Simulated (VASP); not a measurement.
Crystal: As2Se.

```
CELL_PARAMETERS angstrom
3.89064 0.00000 0.00000
-1.94532 3.36940 0.00000
0.00000 0.00000 5.95939
ATOMIC_POSITIONS crystal
As 0.33333 0.66667 0.26500
As 0.66667 0.33333 0.73500
Se 0.00000 0.00000 0.00000
```

The cell was generated, and may not be a known phase.

| Property | Result |
| --- | --- |
| Program | VASP 6.6.1 |
| Task | relaxation of cell and atoms |
| Functional | PBE |
| Potentials or basis | VASP PAW PBE potentials, release 64 (As, Se) |
| Cutoff | 500 eV |
| k mesh | 6 × 6 × 4 |
| Occupations | gaussian, width 0.2 eV |
| Spin | no spin polarisation |

At the start: pressure -3.8 GPa; volume 26.04 Å³/atom.

Problem. How do energy, volume and symmetry change on relaxing?

Solution. Over 20 steps the energy falls by 486.8 meV/atom and the volume is 21.26 Å³/atom (-18.4 %); space group P-3m1 (No. 164, to 0.1 Å) before and after.

The path:
```
step  energy change (eV)  largest force (eV/Å)  pressure (GPa)  volume (Å³)
   1              0.0000                1.0701           -3.80        78.12
   2             -0.2346                1.4686           -0.71        71.34
   3             -0.3578                2.0845            5.94        62.78
   4             -0.4621                2.0088            5.94        61.81
   5             -0.7066                1.5410            6.96        58.95
   6             -0.6733                0.0265           15.47        53.49
   7             -0.7951                1.1485            8.87        56.80
   8             -0.8024                0.9260           10.21        55.85
   9             -1.0238                0.5831            5.16        58.50
  10             -1.1826                0.0420           -2.48        65.46
  11             -1.1866                0.0058           -1.87        64.63
  12             -1.2430                0.1574           -1.07        64.27
  13             -1.3450                0.6800            1.49        63.00
  14             -1.3494                0.8412            2.48        62.48
  15             -1.4069                0.6212            0.74        63.71
  16             -1.4369                0.3498           -1.60        65.58
  17             -1.4382                0.4012           -1.14        65.19
  18             -1.4522                0.2789           -0.40        64.36
  19             -1.4580                0.1213            0.63        63.36
  20             -1.4603                0.0152            0.06        63.77
```

Final structure:
```
CELL_PARAMETERS angstrom
3.93778 0.00000 0.00000
-1.96889 3.41021 0.00000
0.00000 0.00000 4.74854
ATOMIC_POSITIONS crystal
As 0.33333 0.66667 0.35175
As 0.66667 0.33333 0.64825
Se 0.00000 0.00000 0.00000
```

Caveat: the volume moved by over 15 % at a fixed basis, so the end points are rough.

Cost: the PBE cell relaxation behind this (3 atoms in its input) took 7.8 min of wall time on one MPI rank of Intel Xeon (Emerald Rapids). Launch command: `mpirun -np 1 vasp_std > vasp.out`. The host was shared with other jobs.
